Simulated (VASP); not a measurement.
The system is SnO2.

```
Sn O
1.0
     1.61709    0.93363    4.80059
    -1.61709    0.93363    4.80059
     0.00000   -1.86726    4.80059
Sn O
1 2
Direct
  0.50000 0.50000 0.50000
  0.23717 0.23717 0.23717
  0.76283 0.76283 0.76283
```

| Property | Result |
| --- | --- |
| Program | VASP 6.6.1 |
| Task | relaxation of cell and atoms |
| Functional | r2SCAN |
| Potentials or basis | VASP PAW PBE potentials, release 64 (Sn_d, O) |
| Cutoff | 600 eV |
| k mesh | 6 × 6 × 6 |
| Occupations | gaussian, width 0.1 eV |
| Spin | no spin polarisation |

At the start: pressure -6.4 GPa; volume 14.50 Å³/atom.

Q: Where does the relaxation end?

A: Over 9 steps the energy falls by 21.3 meV/atom and the volume is 13.01 Å³/atom (-10.3 %); space group R-3m (No. 166, to 0.1 Å) before and after.

The path:
```tsv
step	energy change (eV)	largest force (eV/Å)	pressure (GPa)	volume (Å³)
1	0.0000	0.5538	-6.39	43.49
2	0.0483	0.9366	11.42	39.95
3	-0.0369	0.0153	-0.18	42.02
4	-0.0369	0.0035	-0.03	41.99
5	-0.0400	0.0610	-0.17	41.89
6	-0.0422	0.1687	-0.40	41.71
7	-0.0452	0.1552	-0.46	41.44
8	-0.0536	0.1191	-0.53	40.64
9	-0.0640	0.0424	-0.28	39.02
```

Final structure:
```
Sn O
1.0
     1.61030    0.92971    4.34359
    -1.61030    0.92971    4.34359
     0.00000   -1.85942    4.34359
Sn O
1 2
Direct
  0.50000 0.50000 0.50000
  0.24127 0.24127 0.24127
  0.75873 0.75873 0.75873
```

Caveat: the PAW data sets were made with another functional, which shifts forces and pressure a little; the relaxation stopped at a loose force limit of 0.05 eV/Å, so its end isn't a converged minimum.

The r2SCAN cell relaxation behind this (3 atoms in its input) needed 19 min of wall time on one MPI rank of Intel Xeon Platinum 8488C (Sapphire Rapids). Launch command: `mpirun -np 1 vasp_std > vasp.out`. The host was shared with other jobs.
